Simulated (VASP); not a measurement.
Cr: single point with BLYP

The system is Cr.

```
CELL_PARAMETERS angstrom
0.00000 1.78123 1.78123
1.78123 0.00000 1.78123
1.78123 1.78123 0.00000
ATOMIC_POSITIONS crystal
Cr 0.00000 0.00000 0.00000
```

This cell differs from its parent crystal: volume scaled by 0.92.

- Program: VASP 6.6.1
- Task: single point
- Functional: BLYP
- Potentials or basis: VASP PAW PBE potentials, release 64 (Cr_pv)
- Cutoff: 520 eV
- k mesh: 17 × 17 × 17
- Occupations: fermi-dirac, width 0.1 eV
- Spin: no spin polarisation
- Dipole correction: no
- Further INCAR settings: ALGO = Normal; EDIFF = 1e-06; NBANDS = 12

```json
{
  "Pressure": "21.2 GPa",
  "Band gap on the k mesh": "zero (band 6 reaches 14.16 eV, above the bottom of band 7 at 11.00 eV)"
}
```

Levels at points of the mesh, in eV from the Fermi level:
| k point | band 4 | band 5 | band 6 | band 7 | band 8 | band 9 |
| --- | --- | --- | --- | --- | --- | --- |
| (0.00, 0.00, 0.00) | -7.46 | -0.52 | -0.52 | -0.52 | 1.39 | 1.39 |

Wall time 21 s on 1 thread of Intel(R) Xeon(R) Platinum 8375C CPU @ 2.90GHz (Ice Lake), with other jobs on the host, peak memory 0.14 GiB.

Caveat: the PAW data sets were made with another functional, which shifts forces and pressure a little; the run has no spin polarisation. Spin polarisation is off, so any magnetic state and its effect on volume and gap are missing.
